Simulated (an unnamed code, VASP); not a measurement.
# Two plane-wave programs on CuMo2

```xyz
3
Lattice="0.0000 2.9015 2.9015 2.9015 0.0000 2.9015 2.9015 2.9015 0.0000" Properties=species:S:1:pos:R:3 pbc="T T T"
Cu    0.0000    0.0000    0.0000
Mo    1.4507    1.4507    1.4507
Mo    4.3522    4.3522    4.3522
```

Alike in both runs: functional PBE; k mesh 6 × 6 × 6; occupations gaussian, width 0.1 eV; no spin polarisation.

The unnamed code relaxed the structure, and its values are those at the end. VASP's run is a single point on that final structure, the one shown.

|  | VASP | unnamed code |
| --- | --- | --- |
| version | VASP 6.6.1 | unnamed code |
| potentials or method | VASP PAW PBE potentials, release 64 (Cu, Mo_sv) | scalar-relativistic, plane waves, PAW |
| plane-wave cutoff (eV) | 520 | 420 |
| valence electrons in the cell | 39 | 47 |

```csv
,VASP,unnamed code,unnamed code less VASP
gap on the k mesh at the Fermi level (eV),none,none,-
pressure (GPa),0.4,0.2,-0.18
```

A gap of «none» marks a metal or a gap that the smearing closes. With one functional, cell and mesh, what is left measures potentials, basis and numerics. VASP's potentials hold 39 valence electrons a cell and the unnamed code's 47, so a difference there can come from the potentials and not from the codes.

Cost of the runs:

|  | unnamed code | VASP |
| --- | --- | --- |
| wall time | 7.1 s | not given |
| run on | 1 thread | 1 core |
| processor | Intel Xeon Platinum 8375C (Ice Lake) | Intel Xeon 8259CL |
| launch command | `dft run input.yaml --threads 1 --pin off --max-ram 2560MiB --backend cpu --events-out ev --progress --plain --runs-dir out` | `mpirun -np 1 vasp_std > vasp.out` |

Each run was timed once on a host shared with other jobs, which can slow it. The unnamed code's time covers its whole relaxation, of 5 steps. The unnamed code was a development build. These times show the scale of the cost.
